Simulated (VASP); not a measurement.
# Si in VASP: notebook, part 2 of 2

VASP 6.6.1. Earlier steps stand in the parts before.

### 4 Single point, LDA (strain +0.030 along x and y, +0.030 along z)

File INCAR:

```
SYSTEM = Si
  ALGO = Fast
  EDIFF = 1E-6
  ENCUT = 520
  GGA = CA
  ISIF = 2
  ISMEAR = 0
  LASPH = .True.
  LCHARG = .True.
  LELF = .True.
  LREAL = .False.
  LVHAR = .True.
  LWAVE = .False.
  NBANDS = 26
  NELM = 80
  PREC = Accurate
  SIGMA = 0.15
```

File KPOINTS:

```
k-points
0
Gamma
  8 8 8
  0 0 0
```

File POSCAR:

```
Si
1.0
   -3.3822053796      3.3822053796      3.3822053796
    3.3822053796     -3.3822053796      3.3822053796
    3.3822053796      3.3822053796     -3.3822053796
Si
8
Direct
    0.2044837085      0.2044837085      0.2044837085
    0.5000000000      0.0000000000      0.2955162915
    0.2955162915      0.5000000000      0.0000000000
    0.0000000000      0.2955162915      0.5000000000
    0.7955162915      0.7955162915      0.7955162915
    0.5000000000      0.0000000000      0.7044837085
    0.7044837085      0.5000000000      0.0000000000
    0.0000000000      0.7044837085      0.5000000000
```

Potentials or basis: VASP PAW LDA potentials, release 64 (Si).

Started as:

```
$ cat potpaw_LDA.64/Si/POTCAR > POTCAR
$ mpirun -np 1 vasp_std > vasp.out
```

OUTCAR:

```text
SYSTEM = Si
   EDIFF = 1E-6
   ENCUT = 520
   GGA = CA
   ISIF = 2
   ISMEAR = 0
   LASPH = .True.
   LREAL = .False.
   NELM = 80
   PREC = Accurate

 ion  position               nearest neighbor table
   1  0.204  0.204  0.204-   5 2.40   3 2.43   2 2.43   4 2.43
   2  0.500  0.000  0.296-   6 2.40   1 2.43   3 2.43   4 2.43
   3  0.296  0.500  0.000-   7 2.40   2 2.43   1 2.43   4 2.43
   4  0.000  0.296  0.500-   8 2.40   3 2.43   1 2.43   2 2.43
   5  0.796  0.796  0.796-   1 2.40   6 2.43   7 2.43   8 2.43
   6  0.500  0.000  0.704-   2 2.40   5 2.43   7 2.43   8 2.43
   7  0.704  0.500  0.000-   3 2.40   5 2.43   8 2.43   6 2.43
[... 912 lines left out ...]
  Total       -7.3834180     -7.3834180     -7.3834180     -0.0000000     -0.0000000      0.0000000
  in kB      -76.4377895    -76.4377895    -76.4377895     -0.0000000     -0.0000000      0.0000000
  external PRESSURE =     -76.4377895 kB  Pullay stress =       0.0000000 kB

 VOLUME and BASIS-vectors are now :
 -----------------------------------------------------------------------------
  energy-cutoff  :      520.00
  volume of cell :      154.76
      direct lattice vectors                 reciprocal lattice vectors
    -3.382205380  3.382205380  3.382205380     0.000000000  0.147832536  0.147832536
     3.382205380 -3.382205380  3.382205380     0.147832536  0.000000000  0.147832536
     3.382205380  3.382205380 -3.382205380     0.147832536  0.147832536  0.000000000

 POSITION                                       TOTAL-FORCE (eV/Angst)
 -----------------------------------------------------------------------------------
      0.69161      0.69161      0.69161        -0.196211     -0.196211     -0.196211
     -0.69161      2.69060      0.69161         0.196211      0.196211     -0.196211
      0.69161     -0.69161      2.69060        -0.196211      0.196211      0.196211
      2.69060      0.69161     -0.69161         0.196211     -0.196211      0.196211
      2.69060      2.69060      2.69060         0.196211      0.196211      0.196211
      0.69161      4.07381     -0.69161        -0.196211     -0.196211      0.196211
     -0.69161      0.69161      4.07381         0.196211     -0.196211     -0.196211
      4.07381     -0.69161      0.69161        -0.196211      0.196211     -0.196211
 -----------------------------------------------------------------------------------
    total drift:                                0.000000      0.000000      0.000000

  FREE ENERGIE OF THE ION-ELECTRON SYSTEM (eV)
  ---------------------------------------------------
  free  energy   TOTEN  =       -46.3714351397 eV

  energy  without entropy=      -46.3597669960  energy(sigma->0) =      -46.36560107
```

OSZICAR:

```text
N       E                     dE             d eps       ncg     rms          rms(c)
DAV:   1     0.537279074100E+02    0.53728E+02   -0.12052E+04  1820   0.102E+03
DAV:   2    -0.422486643766E+02   -0.95977E+02   -0.88894E+02  2258   0.141E+02
DAV:   3    -0.470386669449E+02   -0.47900E+01   -0.46858E+01  2412   0.289E+01
DAV:   4    -0.471170615943E+02   -0.78395E-01   -0.78162E-01  2318   0.467E+00
DAV:   5    -0.471185699968E+02   -0.15084E-02   -0.15071E-02  2404   0.604E-01    0.888E+00
RMM:   6    -0.465608481083E+02    0.55772E+00   -0.34200E-01  1863   0.188E+00    0.521E+00
RMM:   7    -0.463773995773E+02    0.18345E+00   -0.53959E-01  2004   0.243E+00    0.605E-01
RMM:   8    -0.463713860347E+02    0.60135E-02   -0.69504E-02  1959   0.126E+00    0.206E-01
RMM:   9    -0.463711102761E+02    0.27576E-03   -0.15124E-02  2239   0.562E-01    0.193E-01
RMM:  10    -0.463715582060E+02   -0.44793E-03   -0.39524E-03  2265   0.308E-01    0.312E-01
RMM:  11    -0.463714520796E+02    0.10613E-03   -0.52466E-04  2155   0.133E-01    0.146E-01
RMM:  12    -0.463714498311E+02    0.22485E-05   -0.12004E-04  2241   0.604E-02    0.126E-01
RMM:  13    -0.463714530019E+02   -0.31707E-05   -0.28161E-05  2235   0.278E-02    0.133E-01
RMM:  14    -0.463714472372E+02    0.57647E-05   -0.58597E-06  1961   0.132E-02    0.996E-02
RMM:  15    -0.463714416114E+02    0.56258E-05   -0.34745E-06  1718   0.841E-03    0.797E-02
RMM:  16    -0.463714396750E+02    0.19364E-05   -0.10210E-06  1180   0.471E-03    0.666E-02
RMM:  17    -0.463714353874E+02    0.42876E-05   -0.59073E-06  2165   0.773E-03    0.257E-02
RMM:  18    -0.463714351397E+02    0.24769E-06   -0.40946E-07  1111   0.269E-03
   1 F= -.46371435E+02 E0= -.46365601E+02  d E =-.116681E-01
```

Run time: 2.2 min. Hardware: 1 thread of Oxide Virtual Turin-like, shared host; peak memory 0.25 GiB.

What came out:

* Free energy: -46.3714 eV
* Pressure: -7.6 GPa
* Largest force: 0.340 eV/Å
* Band gap on the k mesh: zero (bands 16 and 17 overlap by 0.19 eV)

Forces in eV/Å, atoms in the order of the input:
```
Si  -0.196 -0.196 -0.196
Si   0.196  0.196 -0.196
Si  -0.196  0.196  0.196
Si   0.196 -0.196  0.196
Si   0.196  0.196  0.196
Si  -0.196 -0.196  0.196
Si   0.196 -0.196 -0.196
Si  -0.196  0.196 -0.196
```

Levels at points of the mesh, in eV from the Fermi level:
```
           k point  band 13  band 14  band 15  band 16  band 17  band 18  band 19  band 20
(0.00, 0.00, 0.00)    -3.83    -1.40    -1.40    -0.77     1.65     1.65     1.65     3.54
(0.50, 0.00, 0.00)    -2.01    -2.01    -1.24    -1.24     0.39     0.39     1.87     1.87
(0.50, 0.50, 0.50)    -2.47    -0.71     0.19     0.19     0.19     2.38     2.73     2.73
```

Caveat: the cell differs from its parent crystal (strain +0.030 along x and y, +0.030 along z); the cell stands under tension; semilocal functionals underestimate gaps, and a narrow one can read as zero.

### 5 Single point, LDA (strain -0.030 along x and y, -0.030 along z)

File INCAR:

```
PREC = Accurate
ENCUT = 520
EDIFF = 1E-6
ISMEAR = 0
SIGMA = 0.15
LREAL = False
LASPH = True
NELM = 80
ALGO = Normal
ISIF = 2
LWAVE = False
LCHARG = False
NBANDS = 26
```

File KPOINTS:

```
Automatic mesh
0
Gamma
  8 8 8
```

POSCAR: that of step 4 with these lines changed.

```diff
@@ -2,5 +2,5 @@
 1.0
-   -3.3822053796      3.3822053796      3.3822053796
-    3.3822053796     -3.3822053796      3.3822053796
-    3.3822053796      3.3822053796     -3.3822053796
+   -3.1851837070      3.1851837070      3.1851837070
+    3.1851837070     -3.1851837070      3.1851837070
+    3.1851837070      3.1851837070     -3.1851837070
 Si
```

Potentials or basis: VASP PAW LDA potentials, release 64 (Si).

Started as:

```
$ cat potpaw_LDA.64/Si/POTCAR > POTCAR
$ mpirun -np 1 vasp_std > vasp.out
```

OUTCAR:

```text
PREC = Accurate
   ENCUT = 520
   EDIFF = 1E-6
   ISMEAR = 0
   LREAL = False
   LASPH = True
   NELM = 80
   ISIF = 2

 ion  position               nearest neighbor table
   1  0.204  0.204  0.204-   5 2.26   3 2.29   4 2.29   2 2.29
   2  0.500  0.000  0.296-   6 2.26   4 2.29   1 2.29   3 2.29
   3  0.296  0.500  0.000-   7 2.26   2 2.29   1 2.29   4 2.29
   4  0.000  0.296  0.500-   8 2.26   3 2.29   1 2.29   2 2.29
   5  0.796  0.796  0.796-   1 2.26   6 2.29   7 2.29   8 2.29
   6  0.500  0.000  0.704-   2 2.26   5 2.29   7 2.29   8 2.29
   7  0.704  0.500  0.000-   3 2.26   5 2.29   8 2.29   6 2.29
   8  0.000  0.704  0.500-   4 2.26   5 2.29   6 2.29   7 2.29

  LATTYP: Found a body centered cubic cell.
 ALAT       =     6.3703674140

  Lattice vectors:

 A1 = (  -3.1851837070,   3.1851837070,   3.1851837070)
 A2 = (   3.1851837070,  -3.1851837070,   3.1851837070)
 A3 = (   3.1851837070,   3.1851837070,  -3.1851837070)

Analysis of symmetry for initial positions (statically):
=====================================================================
[... 193 lines left out ...]

 k-point     1 :       0.0000    0.0000    0.0000
  band No.  band energies     occupation
      1      -5.1380      2.00000
      2      -0.0978      2.00000
      3       0.1869      2.00000
      4       0.1869      2.00000
      5       0.1869      2.00000
      6       1.6473      2.00000
[... 685 lines left out ...]
     25      12.7362      0.00000
     26      13.2080      0.00000

 [... further k-points ...]

------------------------ aborting loop because EDIFF is reached ----------------------------------------

  FORCE on cell =-STRESS in cart. coord.  units (eV):
  Direction    XX          YY          ZZ          XY          YZ          ZX
  --------------------------------------------------------------------------------------
  -------------------------------------------------------------------------------------
  Total        9.4629257      9.4629257      9.4629257      0.0000000     -0.0000000      0.0000000
  in kB      117.2931264    117.2931264    117.2931264      0.0000000     -0.0000000      0.0000000
  external PRESSURE =     117.2931264 kB  Pullay stress =       0.0000000 kB

 VOLUME and BASIS-vectors are now :
 -----------------------------------------------------------------------------
  energy-cutoff  :      520.00
  volume of cell :      129.26
      direct lattice vectors                 reciprocal lattice vectors
    -3.185183707  3.185183707  3.185183707     0.000000000  0.156976817  0.156976817
     3.185183707 -3.185183707  3.185183707     0.156976817  0.000000000  0.156976817
     3.185183707  3.185183707 -3.185183707     0.156976817  0.156976817  0.000000000

 POSITION                                       TOTAL-FORCE (eV/Angst)
 -----------------------------------------------------------------------------------
      0.65132      0.65132      0.65132         0.272506      0.272506      0.272506
     -0.65132      2.53387      0.65132        -0.272506     -0.272506      0.272506
      0.65132     -0.65132      2.53387         0.272506     -0.272506     -0.272506
      2.53387      0.65132     -0.65132        -0.272506      0.272506     -0.272506
      2.53387      2.53387      2.53387        -0.272506     -0.272506     -0.272506
      0.65132      3.83650     -0.65132         0.272506      0.272506     -0.272506
     -0.65132      0.65132      3.83650        -0.272506      0.272506      0.272506
      3.83650     -0.65132      0.65132         0.272506     -0.272506      0.272506
 -----------------------------------------------------------------------------------
    total drift:                                0.000000      0.000000      0.000000

  FREE ENERGIE OF THE ION-ELECTRON SYSTEM (eV)
  ---------------------------------------------------
  free  energy   TOTEN  =       -46.2862052065 eV

  energy  without entropy=      -46.2735494186  energy(sigma->0) =      -46.27987731
```

OSZICAR:

```text
N       E                     dE             d eps       ncg     rms          rms(c)
DAV:   1     0.563668252026E+02    0.56367E+02   -0.12363E+04  1820   0.104E+03
DAV:   2    -0.425913839459E+02   -0.98958E+02   -0.91236E+02  2238   0.150E+02
DAV:   3    -0.473165448467E+02   -0.47252E+01   -0.46146E+01  2436   0.297E+01
DAV:   4    -0.473890163144E+02   -0.72471E-01   -0.72209E-01  2226   0.452E+00
DAV:   5    -0.473902758775E+02   -0.12596E-02   -0.12579E-02  2436   0.537E-01    0.114E+01
DAV:   6    -0.465487544140E+02    0.84152E+00   -0.53650E-01  2194   0.312E+00    0.672E+00
DAV:   7    -0.462943145336E+02    0.25444E+00   -0.67101E-01  2272   0.330E+00    0.102E+00
DAV:   8    -0.462864167427E+02    0.78978E-02   -0.90183E-02  2096   0.148E+00    0.475E-01
DAV:   9    -0.462868604533E+02   -0.44371E-03   -0.46146E-03  2202   0.371E-01    0.160E-01
DAV:  10    -0.462862075375E+02    0.65292E-03   -0.10552E-03  2206   0.164E-01    0.464E-02
DAV:  11    -0.462862143145E+02   -0.67769E-05   -0.30583E-04  2266   0.711E-02    0.388E-02
DAV:  12    -0.462862054184E+02    0.88961E-05   -0.35506E-05  2162   0.278E-02    0.110E-02
DAV:  13    -0.462862052065E+02    0.21187E-06   -0.21734E-06  1616   0.654E-03
   1 F= -.46286205E+02 E0= -.46279877E+02  d E =-.126558E-01
```

stdout:

```text
POSCAR found type information on POSCAR Si
 POSCAR found :  1 types and       8 ions
 scaLAPACK will be used
 LDA part: xc-table for (Slater(with rela. corr.)+CA(PZ))
 , standard interpolation
 POSCAR, INCAR and KPOINTS ok, starting setup
 FFT: planning ... GRIDC
 FFT: planning ... GRID_SOFT
 FFT: planning ... GRID
 WAVECAR not read
 entering main loop
```

Run time: 57 s. Hardware: 1 thread of Oxide Virtual Turin-like, shared host; peak memory 0.2 GiB.

Results:

```
Free energy            : -46.2862 eV
Pressure               : 11.7 GPa
Largest force          : 0.472 eV/Å
Band gap on the k mesh : zero (bands 16 and 17 overlap by 0.27 eV)
```

Forces on the atoms (eV/Å):
```
Si   0.273  0.273  0.273
Si  -0.273 -0.273  0.273
Si   0.273 -0.273 -0.273
Si  -0.273  0.273 -0.273
Si  -0.273 -0.273 -0.273
Si   0.273  0.273 -0.273
Si  -0.273  0.273  0.273
Si   0.273 -0.273  0.273
```

Caveat: the cell differs from its parent crystal (strain -0.030 along x and y, -0.030 along z); the cell stands under pressure; semilocal functionals underestimate gaps, and a narrow one can read as zero.

### 6 The runs side by side

```tsv
cell	gap on the mesh (eV)	pressure (GPa)	largest force (eV/Å)
a = 5.745 Å, angles 109.1, 109.1, 110.3°, 8 atoms	none	-2.9	0.14
a = 5.802 Å, angles 108.7, 108.7, 111.1°, 8 atoms	none	-5.4	0.27
a = 5.858 Å, angles 109.5°, 8 atoms	none	-7.6	0.34
a = 5.517 Å, angles 109.5°, 8 atoms	none	11.7	0.47
```

Alike in all rows: task single point; level LDA; potentials or basis VASP PAW LDA potentials, release 64 (Si); no spin polarisation; k mesh 8 × 8 × 8; cutoff (eV) 520; smearing gaussian 0.15 eV.

Caveats: semilocal functionals underestimate gaps, and a narrow one can read as zero; the cell stands under tension (at least some runs); the cell stands under pressure (at least some runs).

Absolute energies hang on the potentials; compare differences alone.
